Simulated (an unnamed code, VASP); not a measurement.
## YTi: VASP beside the unnamed code

```
Y Ti
1.0
     6.42254    0.00000    0.00000
    -3.21127    5.56208    0.00000
     0.00000    0.00000    4.87765
Y Ti
3 3
Direct
  0.50000 0.00000 0.00000
  0.50000 0.50000 0.00000
  0.00000 0.50000 0.00000
  0.00000 0.00000 0.00000
  0.33333 0.66667 0.50000
  0.66667 0.33333 0.50000
```

Alike in both runs: functional PBE; k mesh 6 × 6 × 8; occupations gaussian, width 0.1 eV; no spin polarisation.

The unnamed code relaxed the structure, and its values are those at the end. VASP's run is a single point on that final structure, the one shown.

```csv
,VASP,unnamed code
version,VASP 6.6.1,unnamed code
potentials or method,"VASP PAW PBE potentials, release 64 (Y_sv, Ti_sv)","scalar-relativistic, plane waves, PAW"
plane-wave cutoff (eV),550,420
valence electrons in the cell,69,69
```

```tsv
	VASP	unnamed code	unnamed code less VASP
gap on the k mesh at the Fermi level (eV)	none	none	-
pressure (GPa)	-0.1	0.0	+0.13
```

A gap of «none» marks a metal or a gap that the smearing closes. With one functional, cell and mesh, what is left measures potentials, basis and numerics.

Time and hardware:

- unnamed code: 73 s of wall time on 1 thread of an Arm Neoverse V1, started by `dft run input.yaml --threads 1 --pin off --max-ram 2560MiB --backend cpu --events-out ev --progress --plain --runs-dir out`.

Each run was timed once on a host shared with other jobs, which can slow it. The unnamed code's time covers its whole relaxation, of 4 steps. The unnamed code was a development build.
